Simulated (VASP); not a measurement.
# Li (C2/m) in VASP: single point with r2SCAN

Aim: the single point of Li with r2SCAN.

All numbers are computed with VASP 6.6.1; they aren't measurements. Logs are shortened: lines on timing, memory, paths and dates and some standing lists are left out, and cuts for length are marked.

## (1) The cell of the first run

Symmetry: C2/m, No. 12, monoclinic system. The conventional cell has a = 5.388 Å, b = 3.111 Å, c = 5.093 Å, α = 90.00°, β = 90.00°, γ = 90.00°. Within 3.8 Å of Li (site symmetry m) lie 12 Li at 2.90 to 3.40 Å.

## (2) Single point, r2SCAN (atom 1 (Li) moved by (-0.200, -0.200) A along y and z)

Contents of POSCAR:

```
Li
1.0
    3.1110021516      0.0000000000      0.0000000000
   -1.5555010758      2.6942068945      0.0000000000
    0.0000000000      0.0000000000      5.0930000000
Li
2
Direct
    0.2962166590      0.5924333179      0.2107304143
    0.6666666667      0.3333333333      0.7500000000
```

Contents of INCAR.step1:

```
SYSTEM = Li
PREC = Accurate
ENCUT = 520
ISMEAR = 0
SIGMA = 0.15
LREAL = .False.
LASPH = .True.
NELM = 100
NBANDS = 10
GGA = PE
ALGO = Normal
EDIFF = 1E-4
LWAVE = .True.
LCHARG = .False.
```

Contents of INCAR.step2:

```
SYSTEM = Li
PREC = Accurate
ENCUT = 520
EDIFF = 1E-6
ISMEAR = 0
SIGMA = 0.15
LREAL = .False.
LASPH = .True.
NELM = 100
ALGO = Normal
ISIF = 2
LWAVE = .False.
LCHARG = .False.
METAGGA = R2SCAN
LMIXTAU = .True.
NBANDS = 10
ISTART = 1
```

Contents of KPOINTS:

```
regular mesh
0
Gamma
  18 18 10
  0 0 0
```

Potentials or basis: VASP PAW PBE potentials, release 64 (Li_sv).

Launch:

```
$ cat potpaw_PBE.64/Li_sv/POTCAR > POTCAR
$ cp INCAR.step1 INCAR
$ mpirun -np 1 vasp_std > vasp.out
$ cp INCAR.step2 INCAR
$ mpirun -np 1 vasp_std > vasp.out
```

OUTCAR:

```text
SYSTEM = Li
   PREC = Accurate
   ENCUT = 520
   EDIFF = 1E-6
   ISMEAR = 0
   LREAL = .False.
   LASPH = .True.
   NELM = 100
   ISIF = 2
   METAGGA = R2SCAN
   ISTART = 1

 ion  position               nearest neighbor table
   1  0.296  0.592  0.211-
   2  0.667  0.333  0.750-

  LATTYP: Found a hexagonal cell.
 ALAT       =     3.1110021516
 C/A-ratio  =     1.6370930497

  Lattice vectors:

 A1 = (   3.1110021516,   0.0000000000,   0.0000000000)
 A2 = (  -1.5555010758,   2.6942068945,   0.0000000000)
 A3 = (   0.0000000000,   0.0000000000,   5.0930000000)

Analysis of symmetry for initial positions (statically):
=====================================================================
 Subroutine PRICEL returns:
 Original cell was already a primitive cell.

 Routine SETGRP: Setting up the symmetry group for a
 hexagonal supercell.

 Subroutine GETGRP returns: Found  4 space group operations
 (whereof  2 operations were pure point group operations)
 out of a pool of 24 trial point group operations.

The static configuration has the point symmetry C_1h.
 The point group associated with its full space group is C_2h.

Analysis of symmetry for dynamics (positions and initial velocities):
=====================================================================
 Subroutine PRICEL returns:
 Original cell was already a primitive cell.

 Routine SETGRP: Setting up the symmetry group for a
 hexagonal supercell.

 Subroutine GETGRP returns: Found  4 space group operations
 (whereof  2 operations were pure point group operations)
 out of a pool of 24 trial point group operations.

The dynamic configuration has the point symmetry C_1h.
 The point group associated with its full space group is C_2h.

 Subroutine INISYM returns: Found  4 space group operations
 (whereof  2 operations are pure point group operations),
 and found     1 'primitive' translations

----------------------------------------------------------------------------------------

                                     Primitive cell

  volume of cell :      42.6879

  direct lattice vectors                    reciprocal lattice vectors
     3.111002152  0.000000000  0.000000000     0.321439829  0.185583372  0.000000000
    -1.555501076  2.694206895  0.000000000     0.000000000  0.371166744  0.000000000
     0.000000000  0.000000000  5.093000000     0.000000000  0.000000000  0.196347929

  length of vectors
     3.111002152  3.111002152  5.093000000     0.371166744  0.371166744  0.196347929

  position of ions in fractional coordinates (direct lattice)
     0.296216659  0.592433318  0.210730414
     0.666666667  0.333333333  0.750000000

  ion indices of the primitive-cell ions
   primitive index   ion index
                 1           1
                 2           2

----------------------------------------------------------------------------------------

 KPOINTS: regular mesh

Automatic generation of k-mesh.
 Grid dimensions read from file:
 generate k-points for:   18   18   10

 Generating k-lattice:

  Cartesian coordinates                     Fractional coordinates (reciprocal lattice)
     0.017857768  0.010310187  0.000000000     0.055555556  0.000000000  0.000000000
     0.000000000  0.020620375  0.000000000     0.000000000  0.055555556  0.000000000
     0.000000000  0.000000000  0.019634793     0.000000000  0.000000000  0.100000000

  Length of vectors
     0.020620375  0.020620375  0.019634793

  Shift w.r.t. Gamma in fractional coordinates (k-lattice)
     0.000000000  0.000000000  0.000000000

 Subroutine IBZKPT returns following result:
 ===========================================

 Found    866 irreducible k-points:

 Following reciprocal coordinates:
            Coordinates               Weight
  0.000000  0.000000  0.000000      1.000000
  0.055556 -0.000000  0.000000      4.000000
  0.000000  0.055556  0.000000      2.000000
  0.111111 -0.000000  0.000000      4.000000
  0.000000  0.111111  0.000000      2.000000
  0.166667  0.000000  0.000000      4.000000
[... 16 lines left out ...]
 -0.055556  0.166667  0.000000      4.000000
 -0.166667  0.111111  0.000000      4.000000
 [... further k-points ...]
   k-points           NKPTS =    866   k-points in BZ     NKDIM =    866   number of bands    NBANDS=     10
   number of dos      NEDOS =    301   number of ions     NIONS =      2
   total plane-waves  NPLWV =  23040
   dimension x,y,z NGX =    24 NGY =   24 NGZ =   40
   dimension x,y,z NGXF=    48 NGYF=   48 NGZF=   80
   ions per type =               2
   NGX,Y,Z   is equivalent  to a cutoff of  12.83, 12.83, 13.06 a.u.
   NGXF,Y,Z  is equivalent  to a cutoff of  25.65, 25.65, 26.11 a.u.
 SYSTEM =  Li
   PREC   = accura    normal or accurate (medium, high low for compatibility)
   ISTART =      1    job   : 0-new  1-cont  2-samecut
   ICHARG =      0    charge: 1-file 2-atom 10-const
   ISPIN  =      1    spin polarized calculation?
   LNONCOLLINEAR =      F non collinear calculations
   LSORBIT =      F    spin-orbit coupling
   LASPH  =      T    aspherical Exc in radial PAW
   ENCUT  =  520.0 eV  38.22 Ry    6.18 a.u.   5.78  5.78  9.47*2*pi/ulx,y,z
   NELM   =    100;   NELMIN=  2; NELMDL=  0     # of ELM steps
   EDIFF  = 0.1E-05   stopping-criterion for ELM
   LREAL  =      F    real-space projection
   EDIFFG = 0.1E-04   stopping-criterion for IOM
   NSW    =      0    number of steps for IOM
   IBRION =     -1    ionic relax: 0-MD 1-quasi-New 2-CG
   NFREE  =      0    steps in history (QN), initial steepest desc. (CG)
   ISIF   =      2    stress and relaxation
   ISYM   =      2    0-nonsym 1-usesym 2-fastsym
   POTIM  = 0.5000    time-step for ionic-motion
   TEBEG  =    0.0;   TEEND  =   0.0 temperature during run
   PSTRESS=    0.0 pullay stress
   NELECT =       6.0000    total number of electrons
   NUPDOWN=      -1.0000    fix difference up-down
   EMIN   =  10.00;   EMAX   =-10.00  energy-range for DOS
   EFERMI =   0.00;   METHOD = LEGACY
   ISMEAR =     0;   SIGMA  =   0.15  broadening in eV -4-tet -1-fermi 0-gaus
   EFERMI_NEDOS =   21; number of points for ismear=-14 and -15
   IALGO  =     38    algorithm
   IMIX   =      4    mixing-type and parameters
     AMIX     =   0.40;   BMIX     =  1.00
     AMIX_MAG =   1.60;   BMIX_MAG =  1.00
  volume/ion in A,a.u.               =      21.34       144.04
  Fermi-wavevector in a.u.,A,eV,Ry     =   0.851184  1.608505  9.857621  0.724515
  Thomas-Fermi vector in A             =   1.967278
   LORBIT       =      0    0 simple, 1 ext, 2 COOP (PROOUT), +10 PAW based schemes
   METAGGA = R2SCAN    functional components
   LHFCALC =     F    Hartree Fock is set to
   AEXX    =    0.0000 exact exchange contribution
   IVDW    =     0    specifies the selected vdW correction
   LEPSILON=     F    determine dielectric tensor
   LRPA    =     F    only Hartree local field effects (RPA)
 non-spin polarized calculation
 Gauss-broadening in eV      SIGMA  =   0.15
  energy-cutoff  :      520.00
  volume of cell :       42.69
 maximum number of plane-waves:      1182
   NGX = 11   NGY = 11   NGZ = 19

 number of electron       5.9999998 magnetization

 Free energy of the ion-electron system (eV)
  ---------------------------------------------------
  ext. energy  EPLUGINS =         0.00000000
  ---------------------------------------------------
  free energy    TOTEN  =        -4.74446139 eV

  energy without entropy =       -4.73463431  energy(sigma->0) =       -4.73954785

 E-fermi :   0.5027     XC(G=0):  -7.3090

 val. band max:        0.5019020403   @ k =   0.5000  -0.0000   0.0000
 cond. band min:       0.5038910078   @ k =  -0.1111  -0.4444   0.1000
 fundamental gap:      0.0019889675
 Fermi energy:         0.5027257188

 k-point     1 :       0.0000    0.0000    0.0000
  band No.  band energies     occupation
      1     -47.7003      2.00000
      2     -47.6816      2.00000
      3      -3.2846      2.00000
      4       0.5225      0.85236
      5       3.4447      0.00000
      6      13.6206      0.00000
      7      14.1217      0.00000
      8      14.8730      0.00000
      9      15.6620      0.00000
     10      16.2141      0.00000

 k-point     2 :       0.0556   -0.0000    0.0000
  band No.  band energies     occupation
      1     -47.6999      2.00000
      2     -47.6814      2.00000
      3      -3.2323      2.00000
      4       0.5903      0.40919
      5       3.4667      0.00000
      6      13.0669      0.00000
      7      13.5020      0.00000
      8      15.0089      0.00000
      9      15.8727      0.00000
     10      16.1655      0.00000

 k-point     3 :       0.0000    0.0556    0.0000
  band No.  band energies     occupation
      1     -47.6999      2.00000
      2     -47.6814      2.00000
      3      -3.2323      2.00000
      4       0.5900      0.41067
      5       3.4698      0.00000
      6      13.2286      0.00000
      7      13.2310      0.00000
      8      15.0746      0.00000
      9      15.9503      0.00000
     10      16.1919      0.00000

 k-point     4 :       0.1111   -0.0000    0.0000
  band No.  band energies     occupation
      1     -47.6986      2.00000
      2     -47.6809      2.00000
      3      -3.0757      2.00000
      4       0.7932      0.00616
      5       3.5294      0.00000
      6      11.7588      0.00000
      7      12.6214      0.00000
      8      14.9013      0.00000
      9      15.8375      0.00000
     10      16.1494      0.00000
[... 222 lines left out ...]
 k-point    22 :       0.1111    0.0556    0.0000
  band No.  band energies     occupation
      1     -47.6975      2.00000
      2     -47.6804      2.00000
      3      -2.9190      2.00000
      4       0.9953      0.00000
      5       3.5976      0.00000
      6      10.9403      0.00000
      7      11.6950      0.00000
      8      14.9477      0.00000
      9      15.4103      0.00000
     10      15.7315      0.00000

 k-point    23 :      -0.0556    0.1667    0.0000
  band No.  band energies     occupation
      1     -47.6976      2.00000
      2     -47.6803      2.00000
      3      -2.9191      2.00000
      4       0.9943      0.00000
      5       3.6099      0.00000
      6      10.8736      0.00000
      7      11.6606      0.00000
      8      15.1390      0.00000
      9      15.5965      0.00000
     10      15.9191      0.00000

 k-point    24 :      -0.1667    0.1111    0.0000
  band No.  band energies     occupation
      1     -47.6973      2.00000
      2     -47.6806      2.00000
      3      -2.9190      2.00000
      4       0.9967      0.00000
      5       3.5828      0.00000
      6      10.9723      0.00000
      7      11.7230      0.00000
      8      15.1270      0.00000
      9      15.4357      0.00000
     10      15.7692      0.00000

 [... further k-points ...]

------------------------ aborting loop because EDIFF is reached ----------------------------------------

  FORCE on cell =-STRESS in cart. coord.  units (eV):
  Direction    XX          YY          ZZ          XY          YZ          ZX
  --------------------------------------------------------------------------------------
  -------------------------------------------------------------------------------------
  Total        0.0311322     -0.1964858     -0.0268581      0.0000000      0.0253693      0.0000000
  in kB        1.1684657     -7.3745728     -1.0080483      0.0000000      0.9521689      0.0000000
  external PRESSURE =      -2.4047185 kB  Pullay stress =       0.0000000 kB

 VOLUME and BASIS-vectors are now :
 -----------------------------------------------------------------------------
  energy-cutoff  :      520.00
  volume of cell :       42.69
      direct lattice vectors                 reciprocal lattice vectors
     3.111002152  0.000000000  0.000000000     0.321439829  0.185583372  0.000000000
    -1.555501076  2.694206895  0.000000000     0.000000000  0.371166744  0.000000000
     0.000000000  0.000000000  5.093000000     0.000000000  0.000000000  0.196347929

 POSITION                                       TOTAL-FORCE (eV/Angst)
 -----------------------------------------------------------------------------------
      0.00000      1.59614      1.07325         0.000000      0.009595      0.239576
      1.55550      0.89807      3.81975        -0.000000     -0.009595     -0.239576
 -----------------------------------------------------------------------------------
    total drift:                                0.000001      0.000017      0.000027

  FREE ENERGIE OF THE ION-ELECTRON SYSTEM (eV)
  ---------------------------------------------------
  free  energy   TOTEN  =        -4.7444613875 eV

  energy  without entropy=       -4.7346343134  energy(sigma->0) =       -4.73954785
```

Wall time 28 min (1 thread of Intel Xeon 8259CL, shared host); peak memory 0.38 GiB.

What came out:

| Property | Result |
| --- | --- |
| Free energy | -4.7445 eV |
| Largest force | 0.240 eV/Å |
| Band gap on the k mesh | zero (bands 3 and 4 overlap by 4.77 eV) |

Forces in eV/Å, atoms in the order of the input:
```
Li   0.000  0.010  0.240
Li   0.000 -0.010 -0.240
```

Levels at points of the mesh, in eV from the Fermi level:
| k point | band 1 | band 2 | band 3 | band 4 | band 5 | band 6 | band 7 |
| --- | --- | --- | --- | --- | --- | --- | --- |
| (0.00, 0.00, 0.00) | -48.20 | -48.18 | -3.79 | 0.02 | 2.94 | 13.12 | 13.62 |
| (0.50, 0.00, 0.00) | -48.19 | -48.18 | 0.00 | 0.91 | 5.08 | 5.91 | 6.86 |
| (0.00, 0.50, 0.00) | -48.19 | -48.18 | -0.24 | 1.42 | 4.77 | 6.05 | 6.34 |
| (0.00, 0.00, 0.50) | -48.20 | -48.19 | -2.70 | -2.50 | 7.83 | 8.84 | 13.99 |
| (0.50, 0.00, 0.50) | -48.18 | -48.18 | 0.60 | 0.78 | 3.69 | 3.74 | 10.07 |
| (0.00, 0.50, 0.50) | -48.19 | -48.18 | 0.65 | 0.98 | 3.45 | 3.48 | 10.06 |

Caveat: the cell differs from its parent crystal (atom 1 (Li) moved by (-0.200, -0.200) A along y and z); the cutoff is under 1.25 times the usual one of these potentials, so pressure, stress and relaxed cells hold a basis-set (Pulay) error; the PAW data sets were made with another functional, which shifts forces and pressure a little.
